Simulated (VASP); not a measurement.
Wanted: the native input for a VASP 6.6.1 run.

```yaml
Task: single point
Functional: PBEsol
Potentials_or_basis: VASP PAW PBE potentials, release 64 (Bi_d, Te)
Cutoff: 520 eV
k_mesh: 14 × 14 × 14
Occupations: gaussian, width 0.15 eV
Spin: no spin polarisation
Dipole_correction: no
Further_INCAR_settings: ALGO = Normal; EDIFF = 1e-06; NBANDS = 18
```

The structure of BiTe lies in POSCAR:

```
BiTe
1.0
    0.0000000000      3.2350000000      3.2350000000
    3.2350000000      0.0000000000      3.2350000000
    3.2350000000      3.2350000000      0.0000000000
Bi Te
1 1
Direct
    0.0000000000      0.0000000000      0.0000000000
    0.5289799073      0.4710200927      0.5289799073
```

This cell differs from its parent crystal: all Te atoms moved +0.188 Å, as atom 2 along Cartesian [0 1 0].

These files were run (other wordings do the same):

INCAR

```
SYSTEM = BiTe
PREC     = Accurate       ! precision mode
ENCUT    = 520            ! plane-wave cutoff, eV
EDIFF    = 1E-6           ! SCF threshold, eV
ISMEAR   = 0              ! smearing method
SIGMA    = 0.15           ! smearing width, eV
LREAL    = .FALSE.        ! projectors in reciprocal space
LASPH    = .TRUE.         ! aspherical terms in the spheres
NELM     = 80             ! most SCF steps
ALGO     = Normal         ! electronic algorithm
ISIF     = 2              ! what is computed and relaxed
LWAVE    = .FALSE.        ! write WAVECAR
LCHARG   = .TRUE.         ! write CHGCAR
GGA      = PS             ! functional
LELF     = .TRUE.         ! ELF
LVHAR    = .TRUE.       
NBANDS   = 18             ! bands
```

KPOINTS

```
Automatic mesh
0
G
  14 14 14
  0 0 0
```

Potentials or basis: VASP PAW PBE potentials, release 64 (Bi_d, Te).

Run with:

```console
$ cat potpaw_PBE.64/Bi_d/POTCAR potpaw_PBE.64/Te/POTCAR > POTCAR
$ mpirun -np 1 vasp_std > vasp.out
```

Results of the run:

```
Pressure               : -1.1 GPa
Largest force          : 0.469 eV/Å
Band gap on the k mesh : zero (an odd number of electrons rules out a gap without spin polarisation)
```

Caveat: the cell differs from its parent crystal (all Te atoms moved +0.188 Å, as atom 2 along Cartesian [0 1 0]); the PAW data sets were made with another functional, which shifts forces and pressure a little; spin-orbit coupling is left out, which moves the levels of the heavy elements; an odd number of electrons without spin polarisation forces a metal; a magnetic or distorted state may lie lower.

Run time: 83 s on 1 thread of Intel(R) Xeon(R) 6975P-C (Granite Rapids), on a shared host, peak memory 0.43 GiB.
